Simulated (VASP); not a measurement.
# Ge (P6_3/mmc) in VASP: single point with PBEsol

Aim: the single point of Ge with PBEsol.

Everything below comes from runs of VASP 6.6.1. Logs are shortened: lines on timing, memory, paths and dates and some standing lists are left out, and cuts for length are marked.

**1. The cell of the first run**

Symmetry: P6_3/mmc, No. 194, hexagonal system. Conventional cell: a = 3.998 Å, b = 3.998 Å, c = 6.594 Å, α = 90.00°, β = 90.00°, γ = 120.00°. Ge (site symmetry 3m) has 4 Ge at 2.45 to 2.47 Å within 3.2 Å.

This isn't the form of Ge at room conditions, which is diamond.

**2. Single point, PBEsol**

INCAR reads:

```
  PREC = Accurate
  ENCUT = 500
  EDIFF = 1E-6
  ISMEAR = 0
  SIGMA = 0.1
  LREAL = F
  LASPH = T
  NELM = 120
  ALGO = Normal
  ISIF = 2
  LWAVE = F
  LCHARG = F
  GGA = PS
  NBANDS = 36
  GGA_COMPAT = F
```

KPOINTS reads:

```
Automatic mesh
0
Gamma
  12 12 6
```

POSCAR reads:

```
Ge
1.0
    3.9975642005      0.0000000000      0.0000000000
   -1.9987821002      3.4619921509      0.0000000000
    0.0000000000      0.0000000000      6.5941587844
Ge
4
Direct
    0.3333333333      0.6666666667     -0.0001500195
    0.6666666667      0.3333333333      0.4998499805
    0.3333333333      0.6666666667      0.3741500195
    0.6666666667      0.3333333333      0.8741500195
```

Potentials or basis: VASP PAW PBE potentials, release 64 (Ge_d).

The run is started by

```console
> cat potpaw_PBE.64/Ge_d/POTCAR > POTCAR
> mpirun -np 1 vasp_std > vasp.out
```

OUTCAR:

```text
PREC = Accurate
   ENCUT = 500
   EDIFF = 1E-6
   ISMEAR = 0
   LREAL = F
   LASPH = T
   NELM = 120
   ISIF = 2
   GGA = PS

 ion  position               nearest neighbor table
   1  0.333  0.667  1.000-   4 2.45   4 2.45   4 2.45   3 2.47
   2  0.667  0.333  0.500-   3 2.45   3 2.45   3 2.45   4 2.47
   3  0.333  0.667  0.374-   2 2.45   2 2.45   2 2.45   1 2.47
   4  0.667  0.333  0.874-   1 2.45   1 2.45   1 2.45   2 2.47

  LATTYP: Found a hexagonal cell.
 ALAT       =     3.9975642005
 C/A-ratio  =     1.6495441858

  Lattice vectors:

 A1 = (   3.9975642005,   0.0000000000,   0.0000000000)
 A2 = (  -1.9987821002,   3.4619921509,   0.0000000000)
 A3 = (   0.0000000000,   0.0000000000,   6.5941587844)

Analysis of symmetry for initial positions (statically):
=====================================================================
 Subroutine PRICEL returns:
 Original cell was already a primitive cell.

 Routine SETGRP: Setting up the symmetry group for a
 hexagonal supercell.

 Subroutine GETGRP returns: Found 24 space group operations
 (whereof  6 operations were pure point group operations)
 out of a pool of 24 trial point group operations.

The static configuration has the point symmetry C_3v.
 The point group associated with its full space group is D_6h.

Analysis of symmetry for dynamics (positions and initial velocities):
=====================================================================
 Subroutine PRICEL returns:
 Original cell was already a primitive cell.

 Routine SETGRP: Setting up the symmetry group for a
 hexagonal supercell.

 Subroutine GETGRP returns: Found 24 space group operations
 (whereof  6 operations were pure point group operations)
 out of a pool of 24 trial point group operations.

The dynamic configuration has the point symmetry C_3v.
 The point group associated with its full space group is D_6h.

 Subroutine INISYM returns: Found 24 space group operations
 (whereof  6 operations are pure point group operations),
 and found     1 'primitive' translations

----------------------------------------------------------------------------------------

                                     Primitive cell

  volume of cell :      91.2601

  direct lattice vectors                    reciprocal lattice vectors
     3.997564200  0.000000000  0.000000000     0.250152330  0.144425515  0.000000000
    -1.998782100  3.461992151  0.000000000     0.000000000  0.288851030  0.000000000
     0.000000000  0.000000000  6.594158784     0.000000000  0.000000000  0.151649366

  length of vectors
     3.997564200  3.997564200  6.594158784     0.288851030  0.288851030  0.151649366

  position of ions in fractional coordinates (direct lattice)
     0.333333333  0.666666667  0.999849981
     0.666666667  0.333333333  0.499849981
     0.333333333  0.666666667  0.374150020
     0.666666667  0.333333333  0.874150020

  ion indices of the primitive-cell ions
   primitive index   ion index
                 1           1
                 2           2
                 3           3
                 4           4

----------------------------------------------------------------------------------------

 KPOINTS: Automatic mesh

Automatic generation of k-mesh.
 Grid dimensions read from file:
 generate k-points for:   12   12    6

 Generating k-lattice:

  Cartesian coordinates                     Fractional coordinates (reciprocal lattice)
     0.020846028  0.012035460  0.000000000     0.083333333  0.000000000  0.000000000
     0.000000000  0.024070919  0.000000000     0.000000000  0.083333333  0.000000000
     0.000000000  0.000000000  0.025274894     0.000000000  0.000000000  0.166666667

  Length of vectors
     0.024070919  0.024070919  0.025274894

  Shift w.r.t. Gamma in fractional coordinates (k-lattice)
     0.000000000  0.000000000  0.000000000

 Subroutine IBZKPT returns following result:
 ===========================================

 Found     76 irreducible k-points:

 Following reciprocal coordinates:
            Coordinates               Weight
  0.000000  0.000000  0.000000      1.000000
  0.083333 -0.000000  0.000000      6.000000
  0.166667 -0.000000  0.000000      6.000000
  0.250000  0.000000  0.000000      6.000000
  0.333333 -0.000000  0.000000      6.000000
  0.416667 -0.000000  0.000000      6.000000
[... 16 lines left out ...]
  0.250000  0.000000  0.166667     12.000000
  0.333333 -0.000000  0.166667     12.000000
 [... further k-points ...]
   k-points           NKPTS =     76   k-points in BZ     NKDIM =     76   number of bands    NBANDS=     36
   number of dos      NEDOS =    301   number of ions     NIONS =      4
   total plane-waves  NPLWV =  43200
   dimension x,y,z NGX =    30 NGY =   30 NGZ =   48
   dimension x,y,z NGXF=    60 NGYF=   60 NGZF=   96
   ions per type =               4
   NGX,Y,Z   is equivalent  to a cutoff of  12.48, 12.48, 12.10 a.u.
   NGXF,Y,Z  is equivalent  to a cutoff of  24.95, 24.95, 24.20 a.u.
 SYSTEM =  unknown system
   PREC   = accura    normal or accurate (medium, high low for compatibility)
   ISTART =      0    job   : 0-new  1-cont  2-samecut
   ICHARG =      2    charge: 1-file 2-atom 10-const
   ISPIN  =      1    spin polarized calculation?
   LNONCOLLINEAR =      F non collinear calculations
   LSORBIT =      F    spin-orbit coupling
   LASPH  =      T    aspherical Exc in radial PAW
   ENCUT  =  500.0 eV  36.75 Ry    6.06 a.u.   7.29  7.29 12.02*2*pi/ulx,y,z
   NELM   =    120;   NELMIN=  2; NELMDL= -5     # of ELM steps
   EDIFF  = 0.1E-05   stopping-criterion for ELM
   LREAL  =      F    real-space projection
   EDIFFG = 0.1E-04   stopping-criterion for IOM
   NSW    =      0    number of steps for IOM
   IBRION =     -1    ionic relax: 0-MD 1-quasi-New 2-CG
   NFREE  =      0    steps in history (QN), initial steepest desc. (CG)
   ISIF   =      2    stress and relaxation
   ISYM   =      2    0-nonsym 1-usesym 2-fastsym
   POTIM  = 0.5000    time-step for ionic-motion
   TEBEG  =    0.0;   TEEND  =   0.0 temperature during run
   PSTRESS=    0.0 pullay stress
   NELECT =      56.0000    total number of electrons
   NUPDOWN=      -1.0000    fix difference up-down
   EMIN   =  10.00;   EMAX   =-10.00  energy-range for DOS
   EFERMI =   0.00;   METHOD = LEGACY
   ISMEAR =     0;   SIGMA  =   0.10  broadening in eV -4-tet -1-fermi 0-gaus
   EFERMI_NEDOS =   21; number of points for ismear=-14 and -15
   IALGO  =     38    algorithm
   IMIX   =      4    mixing-type and parameters
     AMIX     =   0.40;   BMIX     =  1.00
     AMIX_MAG =   1.60;   BMIX_MAG =  1.00
  volume/ion in A,a.u.               =      22.82       153.96
  Fermi-wavevector in a.u.,A,eV,Ry     =   1.391160  2.628912 26.331725  1.935327
  Thomas-Fermi vector in A             =   2.515026
   LORBIT       =      0    0 simple, 1 ext, 2 COOP (PROOUT), +10 PAW based schemes
   GGA     = PS    functional components
   LHFCALC =     F    Hartree Fock is set to
   AEXX    =    0.0000 exact exchange contribution
   IVDW    =     0    specifies the selected vdW correction
   LEPSILON=     F    determine dielectric tensor
   LRPA    =     F    only Hartree local field effects (RPA)
 non-spin polarized calculation
 Gauss-broadening in eV      SIGMA  =   0.10
  energy-cutoff  :      500.00
  volume of cell :       91.26
 maximum number of plane-waves:      2364
 NGX is ok and might be reduce to    30

 number of electron      56.0000076 magnetization

 Free energy of the ion-electron system (eV)
  ---------------------------------------------------
  ext. energy  EPLUGINS =         0.00000000
  ---------------------------------------------------
  free energy    TOTEN  =       -19.68417676 eV

  energy without entropy =      -19.68357656  energy(sigma->0) =      -19.68387666

 E-fermi :   4.8578     XC(G=0): -10.0866

 val. band max:        4.8069314901   @ k =   0.0000   0.0000   0.0000
 cond. band min:       4.9572766333   @ k =   0.0000   0.0000   0.0000
 fundamental gap:      0.1503451432
 Fermi energy:         4.8577650285

 k-point     1 :       0.0000    0.0000    0.0000
  band No.  band energies     occupation
      1     -20.0054      2.00000
      2     -20.0054      2.00000
      3     -19.9674      2.00000
      4     -19.9670      2.00000
      5     -19.9670      2.00000
      6     -19.9540      2.00000
[... 28 lines left out ...]
     35       9.3765      0.00000
     36      10.7810      0.00000

 k-point     2 :       0.0833   -0.0000    0.0000
  band No.  band energies     occupation
      1     -20.0102      2.00000
      2     -20.0069      2.00000
      3     -19.9721      2.00000
      4     -19.9695      2.00000
      5     -19.9670      2.00000
      6     -19.9481      2.00000
[... 28 lines left out ...]
     35       9.6871      0.00000
     36      11.2232      0.00000

 k-point     3 :       0.1667   -0.0000    0.0000
  band No.  band energies     occupation
      1     -20.0183      2.00000
      2     -20.0101      2.00000
      3     -19.9809      2.00000
      4     -19.9752      2.00000
      5     -19.9661      2.00000
      6     -19.9391      2.00000
[... 28 lines left out ...]
     35      10.4956      0.00000
     36      10.5474      0.00000
[... 742 lines left out ...]
 k-point    23 :       0.2500    0.0000    0.1667
  band No.  band energies     occupation
      1     -20.0207      2.00000
      2     -20.0111      2.00000
      3     -19.9879      2.00000
      4     -19.9838      2.00000
      5     -19.9657      2.00000
      6     -19.9329      2.00000
[... 28 lines left out ...]
     35      11.0254      0.00000
     36      11.3444      0.00000

 k-point    24 :       0.3333   -0.0000    0.1667
  band No.  band energies     occupation
      1     -20.0217      2.00000
      2     -20.0127      2.00000
      3     -19.9961      2.00000
      4     -19.9877      2.00000
      5     -19.9585      2.00000
      6     -19.9279      2.00000
[... 28 lines left out ...]
     35      11.7790      0.00000
     36      12.4560      0.00000

 [... further k-points ...]

------------------------ aborting loop because EDIFF is reached ----------------------------------------

  FORCE on cell =-STRESS in cart. coord.  units (eV):
  Direction    XX          YY          ZZ          XY          YZ          ZX
  --------------------------------------------------------------------------------------
  -------------------------------------------------------------------------------------
  Total       -0.0976281     -0.0976281     -0.0866044     -0.0000000     -0.0000000      0.0000000
  in kB       -1.7139749     -1.7139749     -1.5204414     -0.0000000     -0.0000000      0.0000000
  external PRESSURE =      -1.6494637 kB  Pullay stress =       0.0000000 kB

 VOLUME and BASIS-vectors are now :
 -----------------------------------------------------------------------------
  energy-cutoff  :      500.00
  volume of cell :       91.26
      direct lattice vectors                 reciprocal lattice vectors
     3.997564200  0.000000000  0.000000000     0.250152330  0.144425515  0.000000000
    -1.998782100  3.461992151  0.000000000     0.000000000  0.288851030  0.000000000
     0.000000000  0.000000000  6.594158784     0.000000000  0.000000000  0.151649366

 POSITION                                       TOTAL-FORCE (eV/Angst)
 -----------------------------------------------------------------------------------
     -0.00000      2.30799      6.59317         0.000000     -0.000000     -0.001363
      1.99878      1.15400      3.29609        -0.000000      0.000000     -0.001363
     -0.00000      2.30799      2.46720         0.000000      0.000000      0.001363
      1.99878      1.15400      5.76428        -0.000000      0.000000      0.001363
 -----------------------------------------------------------------------------------
    total drift:                               -0.000000      0.000000      0.000490

  FREE ENERGIE OF THE ION-ELECTRON SYSTEM (eV)
  ---------------------------------------------------
  free  energy   TOTEN  =       -19.6841767594 eV

  energy  without entropy=      -19.6835765568  energy(sigma->0) =      -19.68387666
```

Wall time 2.8 min (1 thread of Intel Xeon (Emerald Rapids), shared host); peak memory 0.3 GiB.

Results:

```
Free energy            : -19.6842 eV
Pressure               : -0.2 GPa
Band gap on the k mesh : zero (bands 28 and 29 overlap by 0.02 eV)
```

Levels at points of the mesh, in eV from the Fermi level:
```tsv
k point	band 24	band 25	band 26	band 27	band 28	band 29	band 30	band 31	band 32	band 33
(0.00, 0.00, 0.00)	-1.51	-1.51	-0.18	-0.16	-0.05	0.10	0.10	2.22	2.22	2.72
(0.50, 0.00, 0.00)	-6.78	-4.63	-3.10	-2.86	-1.47	0.44	1.59	3.47	3.66	4.29
(0.00, 0.00, 0.50)	-4.84	-0.88	-0.88	-0.88	-0.88	0.62	0.62	3.33	3.33	3.33
(0.50, 0.00, 0.50)	-7.91	-2.58	-2.58	-2.44	-2.44	0.45	0.45	2.04	2.04	6.07
```

Caveat: semilocal functionals underestimate gaps, and a narrow one can read as zero; the PAW data sets were made with another functional, which shifts forces and pressure a little.

The gap in the log of VASP goes by the Fermi energy; the results here count the filled bands.